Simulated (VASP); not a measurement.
# Cu (Fm-3m) in VASP: single point with PBE

Aim: the single point of Cu with PBE.

Everything below comes from runs of VASP 6.6.1. Logs are shortened: lines on timing, memory, paths and dates and some standing lists are left out, and cuts for length are marked.

### 1 The cell of the first run

It takes space group Fm-3m (No. 225, cubic). Conventional cell: a = 3.647 Å, b = 3.647 Å, c = 3.647 Å, α = 90.00°, β = 90.00°, γ = 90.00°. Cu (site symmetry m-3m) has 12 Cu at 2.58 Å within 3.4 Å.

### 2 Single point, PBE

INCAR

```
PREC = Accurate
ENCUT = 600
EDIFF = 1E-6
ISMEAR = -1
SIGMA = 0.5
LREAL = False
LASPH = True
NELM = 120
ALGO = Normal
ISIF = 2
LWAVE = False
LCHARG = True
GGA = PE
LELF = True
LVHAR = True
NBANDS = 12
GGA_COMPAT = False
```

KPOINTS

```
regular mesh
0
Gamma
  18 18 18
```

POSCAR

```
Cu
1.0
    0.0000000000      1.8237321169      1.8237321169
    1.8237321169      0.0000000000      1.8237321169
    1.8237321169      1.8237321169      0.0000000000
Cu
1
Direct
    0.0000000000      0.0000000000      0.0000000000
```

Potentials or basis: VASP PAW PBE potentials, release 64 (Cu).

Command:

```console
> cat potpaw_PBE.64/Cu/POTCAR > POTCAR
> mpirun -np 1 vasp_std > vasp.out
```

OUTCAR:

```text
PREC = Accurate
   ENCUT = 600
   EDIFF = 1E-6
   ISMEAR = -1
   LREAL = False
   LASPH = True
   NELM = 120
   ISIF = 2
   GGA = PE

 ion  position               nearest neighbor table
   1  0.000  0.000  0.000-

  LATTYP: Found a face centered cubic cell.
 ALAT       =     3.6474642338

  Lattice vectors:

 A1 = (   0.0000000000,   1.8237321169,   1.8237321169)
 A2 = (   1.8237321169,   0.0000000000,   1.8237321169)
 A3 = (   1.8237321169,   1.8237321169,   0.0000000000)

Analysis of symmetry for initial positions (statically):
=====================================================================
 Subroutine PRICEL returns:
 Original cell was already a primitive cell.

 Routine SETGRP: Setting up the symmetry group for a
 face centered cubic supercell.

 Subroutine GETGRP returns: Found 48 space group operations
 (whereof 48 operations were pure point group operations)
 out of a pool of 48 trial point group operations.

The static configuration has the point symmetry O_h .

Analysis of symmetry for dynamics (positions and initial velocities):
=====================================================================
 Subroutine PRICEL returns:
 Original cell was already a primitive cell.

 Routine SETGRP: Setting up the symmetry group for a
 face centered cubic supercell.

 Subroutine GETGRP returns: Found 48 space group operations
 (whereof 48 operations were pure point group operations)
 out of a pool of 48 trial point group operations.

The dynamic configuration has the point symmetry O_h .

 Subroutine INISYM returns: Found 48 space group operations
 (whereof 48 operations are pure point group operations),
 and found     1 'primitive' translations

----------------------------------------------------------------------------------------

                                     Primitive cell

  volume of cell :      12.1315

  direct lattice vectors                    reciprocal lattice vectors
     0.000000000  1.823732117  1.823732117    -0.274163072  0.274163072  0.274163072
     1.823732117  0.000000000  1.823732117     0.274163072 -0.274163072  0.274163072
     1.823732117  1.823732117  0.000000000     0.274163072  0.274163072 -0.274163072

  length of vectors
     2.579146694  2.579146694  2.579146694     0.474864371  0.474864371  0.474864371

  position of ions in fractional coordinates (direct lattice)
     0.000000000  0.000000000  0.000000000

  ion indices of the primitive-cell ions
   primitive index   ion index
                 1           1

----------------------------------------------------------------------------------------

 KPOINTS: regular mesh

Automatic generation of k-mesh.
 Grid dimensions read from file:
 generate k-points for:   18   18   18

 Generating k-lattice:

  Cartesian coordinates                     Fractional coordinates (reciprocal lattice)
    -0.015231282  0.015231282  0.015231282     0.055555556  0.000000000  0.000000000
     0.015231282 -0.015231282  0.015231282     0.000000000  0.055555556  0.000000000
     0.015231282  0.015231282 -0.015231282     0.000000000  0.000000000  0.055555556

  Length of vectors
     0.026381354  0.026381354  0.026381354

  Shift w.r.t. Gamma in fractional coordinates (k-lattice)
     0.000000000  0.000000000  0.000000000

 Subroutine IBZKPT returns following result:
 ===========================================

 Found    195 irreducible k-points:

 Following reciprocal coordinates:
            Coordinates               Weight
  0.000000  0.000000  0.000000      1.000000
  0.055556  0.000000  0.000000      8.000000
  0.111111  0.000000  0.000000      8.000000
  0.166667  0.000000  0.000000      8.000000
  0.222222  0.000000  0.000000      8.000000
  0.277778  0.000000  0.000000      8.000000
[... 16 lines left out ...]
 -0.277778  0.055556  0.000000     24.000000
 -0.222222  0.055556  0.000000     24.000000
 [... further k-points ...]
   k-points           NKPTS =    195   k-points in BZ     NKDIM =    195   number of bands    NBANDS=     12
   number of dos      NEDOS =    301   number of ions     NIONS =      1
   total plane-waves  NPLWV =  13824
   dimension x,y,z NGX =    24 NGY =   24 NGZ =   24
   dimension x,y,z NGXF=    48 NGYF=   48 NGZF=   48
   ions per type =               1
   NGX,Y,Z   is equivalent  to a cutoff of  15.47, 15.47, 15.47 a.u.
   NGXF,Y,Z  is equivalent  to a cutoff of  30.94, 30.94, 30.94 a.u.
 SYSTEM =  unknown system
   PREC   = accura    normal or accurate (medium, high low for compatibility)
   ISTART =      0    job   : 0-new  1-cont  2-samecut
   ICHARG =      2    charge: 1-file 2-atom 10-const
   ISPIN  =      1    spin polarized calculation?
   LNONCOLLINEAR =      F non collinear calculations
   LSORBIT =      F    spin-orbit coupling
   LASPH  =      T    aspherical Exc in radial PAW
   ENCUT  =  600.0 eV  44.10 Ry    6.64 a.u.   5.15  5.15  5.15*2*pi/ulx,y,z
   NELM   =    120;   NELMIN=  2; NELMDL= -5     # of ELM steps
   EDIFF  = 0.1E-05   stopping-criterion for ELM
   LREAL  =      F    real-space projection
   EDIFFG = 0.1E-04   stopping-criterion for IOM
   NSW    =      0    number of steps for IOM
   IBRION =     -1    ionic relax: 0-MD 1-quasi-New 2-CG
   NFREE  =      0    steps in history (QN), initial steepest desc. (CG)
   ISIF   =      2    stress and relaxation
   ISYM   =      2    0-nonsym 1-usesym 2-fastsym
   POTIM  = 0.5000    time-step for ionic-motion
   TEBEG  =    0.0;   TEEND  =   0.0 temperature during run
   PSTRESS=    0.0 pullay stress
   NELECT =      11.0000    total number of electrons
   NUPDOWN=      -1.0000    fix difference up-down
   EMIN   =  10.00;   EMAX   =-10.00  energy-range for DOS
   EFERMI =   0.00;   METHOD = LEGACY
   ISMEAR =    -1;   SIGMA  =   0.50  broadening in eV -4-tet -1-fermi 0-gaus
   EFERMI_NEDOS =   21; number of points for ismear=-14 and -15
   IALGO  =     38    algorithm
   IMIX   =      4    mixing-type and parameters
     AMIX     =   0.40;   BMIX     =  1.00
     AMIX_MAG =   1.60;   BMIX_MAG =  1.00
  volume/ion in A,a.u.               =      12.13        81.87
  Fermi-wavevector in a.u.,A,eV,Ry     =   1.584533  2.994334 34.160767  2.510746
  Thomas-Fermi vector in A             =   2.684136
   LORBIT       =      0    0 simple, 1 ext, 2 COOP (PROOUT), +10 PAW based schemes
   GGA     = PE    functional components
   LHFCALC =     F    Hartree Fock is set to
   AEXX    =    0.0000 exact exchange contribution
   IVDW    =     0    specifies the selected vdW correction
   LEPSILON=     F    determine dielectric tensor
   LRPA    =     F    only Hartree local field effects (RPA)
 non-spin polarized calculation
  energy-cutoff  :      600.00
  volume of cell :       12.13
 maximum number of plane-waves:       419
 NGX is ok and might be reduce to    24

 number of electron      11.0000000 magnetization

 Free energy of the ion-electron system (eV)
  ---------------------------------------------------
  ext. energy  EPLUGINS =         0.00000000
  ---------------------------------------------------
  free energy    TOTEN  =        -3.88494075 eV

  energy without entropy =       -3.49970761  energy(sigma->0) =       -3.69232418

 E-fermi :   7.4364     XC(G=0): -12.5854

 val. band max:        7.3502676592   @ k =   0.5000   0.2222   0.0556
 cond. band min:       7.4453745787   @ k =  -0.4444   0.1111   0.0000
 fundamental gap:      0.0951069194
 Fermi energy:         7.4363721336

 k-point     1 :       0.0000    0.0000    0.0000
  band No.  band energies     occupation
      1      -1.8969      2.00000
      2       4.2051      1.99688
      3       4.2051      1.99688
      4       4.2051      1.99688
      5       4.9862      1.98522
      6       4.9862      1.98522
      7      29.6378      0.00000
      8      32.0643      0.00000
      9      32.0643      0.00000
     10      32.0643      0.00000
     11      34.5187      0.00000
     12      34.5187      0.00000

 k-point     2 :       0.0556    0.0000    0.0000
  band No.  band energies     occupation
      1      -1.7865      2.00000
      2       4.1826      1.99702
      3       4.2255      1.99675
      4       4.2255      1.99675
      5       4.9782      1.98546
      6       4.9782      1.98546
      7      28.9437      0.00000
      8      30.7626      0.00000
      9      31.6973      0.00000
     10      31.6973      0.00000
     11      35.0461      0.00000
     12      35.0461      0.00000

 k-point     3 :       0.1111    0.0000    0.0000
  band No.  band energies     occupation
      1      -1.4590      2.00000
      2       4.1218      1.99736
      3       4.2785      1.99639
      4       4.2785      1.99639
      5       4.9619      1.98592
      6       4.9619      1.98592
      7      26.4636      0.00000
      8      30.2579      0.00000
      9      31.0288      0.00000
     10      31.0288      0.00000
     11      36.1490      0.00000
     12      36.1491      0.00000
[... 286 lines left out ...]
 k-point    23 :      -0.2778    0.0556    0.0000
  band No.  band energies     occupation
      1       0.9658      2.00000
      2       3.9965      1.99795
      3       4.3083      1.99617
      4       4.3489      1.99585
      5       5.0776      1.98228
      6       5.3330      1.97065
      7      17.3705      0.00000
      8      26.5877      0.00000
      9      29.9561      0.00000
     10      30.9631      0.00000
     11      32.9962      0.00000
     12      34.5550      0.00000

 k-point    24 :      -0.2222    0.0556    0.0000
  band No.  band energies     occupation
      1       0.1369      2.00000
      2       3.9371      1.99818
      3       4.3556      1.99579
      4       4.3910      1.99548
      5       4.9425      1.98645
      6       5.1744      1.97854
      7      19.9795      0.00000
      8      26.8785      0.00000
      9      30.5980      0.00000
     10      31.5202      0.00000
     11      34.1283      0.00000
     12      34.7525      0.00000

 [... further k-points ...]

------------------------ aborting loop because EDIFF is reached ----------------------------------------

  FORCE on cell =-STRESS in cart. coord.  units (eV):
  Direction    XX          YY          ZZ          XY          YZ          ZX
  --------------------------------------------------------------------------------------
  -------------------------------------------------------------------------------------
  Total        0.0501818      0.0501818      0.0501818     -0.0000000      0.0000000      0.0000000
  in kB        6.6274056      6.6274056      6.6274056     -0.0000000      0.0000000      0.0000000
  external PRESSURE =       6.6274056 kB  Pullay stress =       0.0000000 kB

 VOLUME and BASIS-vectors are now :
 -----------------------------------------------------------------------------
  energy-cutoff  :      600.00
  volume of cell :       12.13
      direct lattice vectors                 reciprocal lattice vectors
     0.000000000  1.823732117  1.823732117    -0.274163072  0.274163072  0.274163072
     1.823732117  0.000000000  1.823732117     0.274163072 -0.274163072  0.274163072
     1.823732117  1.823732117  0.000000000     0.274163072  0.274163072 -0.274163072

 POSITION                                       TOTAL-FORCE (eV/Angst)
 -----------------------------------------------------------------------------------
      0.00000      0.00000      0.00000         0.000000      0.000000      0.000000
 -----------------------------------------------------------------------------------
    total drift:                               -0.000000      0.000000     -0.000000

  FREE ENERGIE OF THE ION-ELECTRON SYSTEM (eV)
  ---------------------------------------------------
  free  energy   TOTEN  =        -3.8849407483 eV

  energy  without entropy=       -3.4997076148  energy(sigma->0) =       -3.69232418
```

Wall time 23 s (1 thread of Intel Xeon 8481C, shared host); peak memory 0.16 GiB.

What came out:

| Property | Result |
| --- | --- |
| Free energy | -3.8849 eV |
| Pressure | 0.7 GPa |
| Band gap on the k mesh | zero (an odd number of electrons rules out a gap without spin polarisation) |

Caveat: so wide a smearing shifts energies and pressures.

The gap in the log of VASP goes by the Fermi energy; the results here count the filled bands.